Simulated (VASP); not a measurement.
Set up this calculation in VASP 6.6.1, as the native input.

```yaml
Task: single point
Functional: r2SCAN
Potentials_or_basis: VASP PAW PBE potentials, release 64 (Cr_pv)
Cutoff: 520 eV
k_mesh: 8 × 8 × 8
Occupations: fermi-dirac, width 0.1 eV
Spin: no spin polarisation
Dipole_correction: no
Further_INCAR_settings: ALGO = Normal; EDIFF = 1e-06; NBANDS = 58
```

The system is Cr.

```
Cr
1.0
     4.50989    0.00000    0.00000
     0.00000    4.50989    0.00000
     0.00000    0.00000    4.50989
Cr
8
Direct
  0.00000 0.00000 0.00000
  0.50000 0.50000 0.50000
  0.25000 0.00000 0.50000
  0.75000 0.00000 0.50000
  0.50000 0.25000 0.00000
  0.50000 0.75000 0.00000
  0.00000 0.50000 0.25000
  0.00000 0.50000 0.75000
```

The input as run:

POSCAR

```
Cr
1.0
    4.5098896493      0.0000000000      0.0000000000
    0.0000000000      4.5098896493      0.0000000000
    0.0000000000      0.0000000000      4.5098896493
Cr
8
Direct
    1.0000000000      0.0000000000      0.0000000000
    0.5000000000      0.5000000000      0.5000000000
    0.2500000000      1.0000000000      0.5000000000
    0.7500000000      1.0000000000      0.5000000000
    0.5000000000      0.2500000000      0.0000000000
    0.5000000000      0.7500000000      0.0000000000
    0.0000000000      0.5000000000      0.2500000000
    0.0000000000      0.5000000000      0.7500000000
```

INCAR.step1

```
PREC     = Accurate       # precision mode
ENCUT    = 520            # plane-wave cutoff, eV
ISMEAR   = -1             # smearing method
SIGMA    = 0.1            # smearing width, eV
LREAL    = F              # projectors in reciprocal space
LASPH    = T              # aspherical terms in the spheres
NELM     = 100            # most SCF steps
NBANDS   = 58             # bands
GGA      = PE             # functional
ALGO     = Normal         # electronic algorithm
EDIFF    = 1E-4           # SCF threshold, eV
LWAVE    = T              # write WAVECAR
LCHARG   = F              # write CHGCAR
```

INCAR.step2

```
PREC     = Accurate       # precision mode
ENCUT    = 520            # plane-wave cutoff, eV
EDIFF    = 1E-6           # SCF threshold, eV
ISMEAR   = -1             # smearing method
SIGMA    = 0.1            # smearing width, eV
LREAL    = F              # projectors in reciprocal space
LASPH    = T              # aspherical terms in the spheres
NELM     = 100            # most SCF steps
ALGO     = Normal         # electronic algorithm
ISIF     = 2              # what is computed and relaxed
LWAVE    = F              # write WAVECAR
LCHARG   = F              # write CHGCAR
METAGGA  = R2SCAN         # meta-GGA
LMIXTAU  = T            
NBANDS   = 58             # bands
ISTART   = 1
```

KPOINTS

```
Automatic mesh
0
Gamma
  8 8 8
```

Potentials or basis: VASP PAW PBE potentials, release 64 (Cr_pv).

Command:

```console
$ cat potpaw_PBE.64/Cr_pv/POTCAR > POTCAR
$ cp INCAR.step1 INCAR
$ mpirun -np 1 vasp_std > vasp.out
$ cp INCAR.step2 INCAR
$ mpirun -np 1 vasp_std > vasp.out
```

Results of the run:

```
Pressure               : 0.6 GPa
Band gap on the k mesh : zero (bands 48 and 49 overlap by 0.46 eV)
```

Caveat: the PAW data sets were made with another functional, which shifts forces and pressure a little; the run has no spin polarisation.

Run time: 6.6 min on 1 thread of Intel(R) Xeon(R) Platinum 8488C (Sapphire Rapids) (shared host), peak memory 0.29 GiB.
